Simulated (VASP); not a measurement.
**C: single point with LDA**

Crystal: C.

```
C
1.0
     2.44481    0.00000    0.00000
    -1.22240    2.11727    0.00000
     0.00000    0.00000   20.72711
C
12
Direct
  0.00000 0.00000 0.91969
  0.33333 0.66667 0.91966
  0.00000 0.00000 0.74701
  0.33333 0.66667 0.74698
  0.66667 0.33333 0.25302
  0.00000 0.00000 0.25299
  0.66667 0.33333 0.08034
  0.00000 0.00000 0.08031
  0.33333 0.66667 0.58635
  0.66667 0.33333 0.58633
  0.33333 0.66667 0.41367
  0.66667 0.33333 0.41365
```

```yaml
Program: VASP 6.6.1
Task: single point
Functional: LDA
Potentials_or_basis: VASP PAW LDA potentials, release 64 (C)
Cutoff: 520 eV
k_mesh: 18 × 18 × 2
Occupations: gaussian, width 0.01 eV
Spin: no spin polarisation
```

| Item | Value |
| --- | --- |
| Pressure | 0.8 GPa |

Stress tensor (GPa, compression positive):
```
 1.23  0.00  0.00
 0.00  1.23  0.00
 0.00  0.00 -0.17
```

Run time: 8.2 min on 1 thread of Intel Xeon 8259CL (shared host), peak memory 0.26 GiB.
